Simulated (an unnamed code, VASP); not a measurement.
## One calculation of Hf16O31, two programs

```xyz
47
Lattice="3.5580 -3.5580 -5.1719 3.5580 -3.5580 5.1719 -7.1160 -7.1160 0.0000" Properties=species:S:1:pos:R:3 pbc="T T T"
Hf   -1.8863   -8.8768   -2.5071
Hf   -1.7722   -8.9004    2.5609
Hf   -1.7827   -5.3487   -2.5813
Hf   -1.7947   -5.3089    2.5669
Hf    1.7940   -5.3536    2.5665
Hf    1.7831   -5.3146   -2.5819
Hf    1.7724   -1.7620    2.5611
Hf    1.8860   -1.7865   -2.5088
Hf   -0.0090    0.0041   -0.0095
Hf    3.5599   -3.5906    0.0310
Hf    0.0093  -10.6678   -0.0087
Hf   -3.5588   -7.0717    0.0310
Hf    0.0047   -7.1292    0.0026
Hf   -3.5597   -3.5354   -0.0159
Hf   -0.0042   -3.5337    0.0019
Hf    3.5594   -7.1280   -0.0156
O    -3.5577   -8.8909    3.6302
O    -0.0121   -8.9112    3.6234
O     0.0027   -8.8914   -1.5525
O    -0.0003   -5.3314    3.6160
O     0.0007   -5.3298   -1.5419
O     3.5698   -5.3096   -1.5488
O     3.5544   -5.3294    3.6189
O    -1.8015  -10.5846   -1.0196
O    -5.3134   -7.1978   -1.0193
O    -1.8044   -7.1841   -1.0402
O     1.7785  -10.6794   -1.0386
O    -1.7788   -3.5587   -1.0498
O     1.7785   -7.1040   -1.0500
O     5.3369   -7.0998   -1.0383
O     1.8058   -3.4751   -1.0401
O    -1.7248  -10.6262   -3.5998
O    -1.8336  -10.7103    1.5717
O    -1.7853   -7.1214   -3.6225
O    -1.7677   -7.1188    1.5567
O     1.7099   -7.1567    1.5408
O     1.8487   -7.0646   -3.6313
O     1.7688   -3.5434    1.5567
O     1.7844   -3.5422   -3.6232
O    -0.0009  -12.4479    1.0989
O    -3.5580   -8.8891    0.9787
O    -0.0492   -8.9205    1.0413
O    -3.4406   -5.2850    1.0177
O     0.0013   -5.3312    1.0120
O     3.5580   -8.8899    1.0508
O     0.0486   -1.7425    1.0413
O     3.4404   -5.3779    1.0173
```

Alike in both runs: task single point; functional PBE; k mesh 2 × 2 × 1; occupations gaussian, width 0.05 eV; collinear spin.

```csv
,VASP,unnamed code
version,VASP 6.6.1,unnamed code
potentials or method,"VASP PAW PBE potentials, release 64 (Hf_pv, O)","scalar-relativistic, plane waves, PAW"
plane-wave cutoff (eV),520,420
valence electrons in the cell,346,602
```

```csv
,VASP,unnamed code,unnamed code less VASP
gap on the k mesh at the Fermi level (eV),1.72,1.72,+0.005
rms of the force components (eV/Å),0.030,0.010,-0.0199
```

Atom by atom the forces differ by 0.026 eV/Å (rms over components). VASP's potentials hold 346 valence electrons a cell and the unnamed code's 602, so a difference there can come from the potentials and not from the codes.

The k mesh is coarse, so the values compare programs but aren't converged. Neither program's run includes spin-orbit coupling.

Time and hardware:

- unnamed code: 5.7 min of wall time on 4 threads of an Arm Neoverse V1, started by `dft run input.yaml --threads 4 --pin off --max-ram 10240MiB --backend cpu --events-out ev --progress --plain --runs-dir out`.

Each time is that of a single run on a shared host, so it is rough. A run may also have computed things that aren't shown. The unnamed code was a development build.
